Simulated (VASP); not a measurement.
**Si16B (a cell with a defect): single point with PBE**

The system is Si16B (a cell with a defect).

```xyz
17
Lattice="0.0000 5.4300 5.4300 5.4300 0.0000 5.4300 5.4300 5.4300 0.0000" Properties=species:S:1:pos:R:3 pbc="T T T"
Si    0.0069    0.0073    0.0968
Si    1.3932    1.3980    1.3192
Si    2.7120    2.7166   -0.1056
Si    4.0373    4.0387    1.3097
Si    2.7109    0.0027    2.6599
Si    4.0482    1.3848    3.9908
Si    5.4332    2.7398    2.6763
Si    6.7761    4.1031    4.0155
Si    0.0025    2.7195    2.6633
Si    1.3975    4.0410    3.9981
Si    2.7396    5.4351    2.6781
Si    4.1022    6.7820    4.0187
Si    2.7105    2.6963    5.5011
Si    4.0978    4.1004    6.7777
Si    5.4291    5.4309    5.3972
Si    6.7435    6.7432    6.8118
B     5.5115    5.4978    8.8545
```

```json
{
 "Program": "VASP 6.6.1",
 "Task": "single point",
 "Functional": "PBE",
 "Potentials or basis": "VASP PAW PBE potentials, release 64 (Si, B)",
 "Cutoff": "520 eV",
 "k mesh": "2 × 2 × 2",
 "Occupations": "fermi-dirac, width 0.05 eV",
 "Spin": "collinear spin, zero start",
 "Starting moments": "[0.0, 0.0, 0.0, 0.0, 0.0, 0.0, 0.0, 0.0, 0.0, 0.0, 0.0, 0.0, 0.0, 0.0, 0.0, 0.0, 0.0] μB",
 "Dipole correction": "no",
 "Further INCAR settings": "LREAL = Auto; ALGO = Normal; EDIFF = 1e-06; NBANDS = 52"
}
```

```
Pressure                                              : 3.4 GPa
Largest force                                         : 0.146 eV/Å
Net moment                                            : 0.00 μB per cell
Valence electrons inside the program's atomic spheres : Si 1.68, 1.71, 1.70, 1.69 (each value once); B 1.71
```

Forces on the atoms (eV/Å):
```
Si  -0.002 -0.022 -0.144
Si  -0.019 -0.011 -0.028
Si   0.010  0.003  0.045
Si   0.052  0.060 -0.018
Si  -0.043  0.052  0.015
Si   0.031 -0.027  0.044
Si  -0.038  0.008 -0.029
Si   0.012 -0.026  0.043
Si   0.050 -0.057  0.020
Si  -0.034  0.030  0.054
Si   0.019 -0.032 -0.013
Si  -0.030  0.005  0.018
Si  -0.001  0.019 -0.022
Si   0.006  0.000  0.013
Si   0.007  0.013 -0.014
Si   0.013  0.014  0.001
B   -0.033 -0.029  0.015
```

Stress tensor (GPa, compression positive):
```
2.93 0.88 0.10
0.88 2.93 0.06
0.10 0.06 4.46
```

Levels at points of the mesh, in eV from the Fermi level:
Spin up:
```tsv
k point	band 31	band 32	band 33	band 34	band 35	band 36	band 37	band 38
(0.00, 0.00, 0.00)	-0.86	-0.55	-0.50	-0.22	0.11	0.20	0.28	0.47
(0.50, 0.00, 0.00)	-1.19	-1.18	-0.89	-0.05	0.44	1.03	1.14	1.23
(0.00, 0.50, 0.00)	-1.19	-1.18	-0.89	-0.06	0.44	1.03	1.14	1.24
(0.00, 0.00, 0.50)	-1.18	-1.14	-1.00	0.29	0.58	0.98	1.09	1.18
(0.50, 0.50, 0.50)	-1.20	-1.15	-1.14	0.39	0.69	0.97	1.11	1.16
(0.50, 0.50, 0.00)	-1.74	-1.73	-0.42	0.47	0.97	1.29	1.39	1.42
(0.00, 0.50, 0.50)	-1.72	-1.68	-0.50	-0.04	0.84	1.32	1.47	1.83
(0.50, 0.00, 0.50)	-1.72	-1.68	-0.50	-0.04	0.84	1.32	1.47	1.83
```
Spin down:
| k point | band 32 | band 33 | band 34 | band 35 | band 36 | band 37 |
| --- | --- | --- | --- | --- | --- | --- |
| (0.00, 0.00, 0.00) | -0.55 | -0.50 | -0.22 | 0.11 | 0.20 | 0.28 |
| (0.50, 0.00, 0.00) | -1.18 | -0.89 | -0.05 | 0.44 | 1.03 | 1.14 |
| (0.00, 0.50, 0.00) | -1.18 | -0.89 | -0.06 | 0.44 | 1.03 | 1.14 |
| (0.00, 0.00, 0.50) | -1.14 | -1.00 | 0.29 | 0.58 | 0.98 | 1.09 |
| (0.50, 0.50, 0.50) | -1.15 | -1.14 | 0.39 | 0.69 | 0.97 | 1.11 |
| (0.50, 0.50, 0.00) | -1.73 | -0.42 | 0.47 | 0.97 | 1.29 | 1.39 |
| (0.00, 0.50, 0.50) | -1.68 | -0.50 | -0.04 | 0.84 | 1.32 | 1.47 |
| (0.50, 0.00, 0.50) | -1.68 | -0.50 | -0.04 | 0.84 | 1.32 | 1.47 |

Wall time 7 min on 1 thread of Intel(R) Xeon(R) Platinum 8488C (Sapphire Rapids), on a shared host, peak memory 0.7 GiB.

Caveat: the k points lie up to 0.50 Å⁻¹ apart; no moment was typed at the start, so none could form.
